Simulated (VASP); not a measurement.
A run of VASP 6.6.1 is set up as follows.

The input INCAR:

```
  PREC = Accurate
  ENCUT = 600
  EDIFF = 1E-6
  ISMEAR = 0
  SIGMA = 0.1
  LREAL = False
  LASPH = True
  NELM = 80
  ALGO = Fast
  ISIF = 3
  LWAVE = False
  LCHARG = False
  GGA = PE
  IBRION = 2
  NSW = 100
  EDIFFG = -0.01
```

The input KPOINTS:

```
Automatic mesh
0
Gamma
  6 6 6
```

POSCAR

```
Na7Bi
1.0
    0.0000000000      5.0813389000      5.0813389000
    5.0813389000      0.0000000000      5.0813389000
    5.0813389000      5.0813389000      0.0000000000
Na Bi
7 1
Direct
    0.5000000000      0.0000000000      0.0000000000
    0.0000000000      0.5000000000      0.5000000000
    0.0000000000      0.5000000000      0.0000000000
    0.5000000000      0.0000000000      0.5000000000
    0.0000000000      0.0000000000      0.5000000000
    0.5000000000      0.5000000000      0.0000000000
    0.5000000000      0.5000000000      0.5000000000
    0.0000000000      0.0000000000      0.0000000000
```

Potentials or basis: VASP PAW PBE potentials, release 64 (Na_pv, Bi_d).

Run with:

```console
$ cat potpaw_PBE.64/Na_pv/POTCAR potpaw_PBE.64/Bi_d/POTCAR > POTCAR
$ mpirun -np 1 vasp_std > vasp.out
```

**Question.** Predict the band gap on the k mesh.

**Answer.** Zero (bands 32 and 33 overlap by 0.61 eV).

Final structure:
```cif
data_structure
_symmetry_space_group_name_H-M 'P 1'
_symmetry_Int_Tables_number 1
_cell_length_a 7.1861
_cell_length_b 7.1861
_cell_length_c 7.1861
_cell_angle_alpha 60.000
_cell_angle_beta 60.000
_cell_angle_gamma 60.000
_cell_volume 262.40
loop_
_atom_site_label
_atom_site_type_symbol
_atom_site_fract_x
_atom_site_fract_y
_atom_site_fract_z
_atom_site_occupancy
Na1 Na 0.50000 0.00000 0.00000 1
Na2 Na 0.00000 0.50000 0.50000 1
Na3 Na 0.00000 0.50000 0.00000 1
Na4 Na 0.50000 0.00000 0.50000 1
Na5 Na 0.00000 0.00000 0.50000 1
Na6 Na 0.50000 0.50000 0.00000 1
Na7 Na 0.50000 0.50000 0.50000 1
Bi1 Bi 0.00000 0.00000 0.00000 1
```

Caveat: the relaxation stopped at its first step, so nothing moved; spin-orbit coupling is left out, which moves the levels of the heavy elements.

The PBE cell relaxation behind this (8 atoms in its input) took 3.5 min on one MPI rank of Intel Xeon 8481C. The host was shared with other jobs, which can slow a run.
